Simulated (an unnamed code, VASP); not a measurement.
**CoO in VASP and in the unnamed code**

```xyz
2
Lattice="-1.4735 1.4735 2.0833 1.4735 -1.4735 2.0833 1.4735 1.4735 -2.0833" Properties=species:S:1:pos:R:3 pbc="T T T"
Co    0.0253    0.1815   -0.1306
O    -0.0253   -0.1815    2.2139
```

Change from the starting cell: atom 2 moved 0.45 Å.

Alike in both runs: task single point; functional PBEsol; k mesh 16 × 16 × 16; occupations gaussian, width 0.15 eV; collinear spin.

|  | VASP | unnamed code |
| --- | --- | --- |
| version | VASP 6.6.1 | unnamed code |
| potentials or method | VASP PAW PBE potentials, release 64 (Co, O) | scalar-relativistic, plane waves, PAW |
| plane-wave cutoff (eV) | 520 | 420 |
| valence electrons in the cell | 15 | 23 |

VASP gave:

- gap on the k mesh at the Fermi level (eV): none
- pressure (GPa): 16.1
- traceless stress, the component that is largest in VASP (GPa): 9.20
- rms of the force components (eV/Å): 0.748
- net moment per atom (μB): 1.28
- size of the moment on the site where the two differ most (μB): 2.22

What did the unnamed code give for the same quantities?

gap on the k mesh at the Fermi level (eV): none; pressure (GPa): 16.5; traceless stress, the component that is largest in VASP (GPa): 9.29; rms of the force components (eV/Å): 0.739; net moment per atom (μB): 1.30; size of the moment on the site where the two differ most (μB): 2.04.

VASP's potentials were made for PBE, not for PBEsol. Site moments also hang on the region over which each program counts them. Atom by atom the forces differ by 0.009 eV/Å (rms over components). A gap of «none» marks a metal or a gap that the smearing closes. VASP's potentials hold 15 valence electrons a cell and the unnamed code's 23, so a difference there can come from the potentials and not from the codes.

Run times:

|  | VASP | unnamed code |
| --- | --- | --- |
| wall time | not given | 152 s |
| run on | 2 cores (one MPI rank each) | 1 thread |
| processor | Intel Xeon 6975P-C (Granite Rapids) | Intel Xeon Platinum 8488C (Sapphire Rapids) |
| launch command | `mpirun -np 2 vasp_std > vasp.out` | `dft run input.yaml --threads 1 --pin off --max-ram 2560MiB --backend cpu --events-out ev --progress --plain --runs-dir out` |

Each run was timed once on a host shared with other jobs, which can slow it. A run may also have computed things that aren't shown. The unnamed code was a development build.
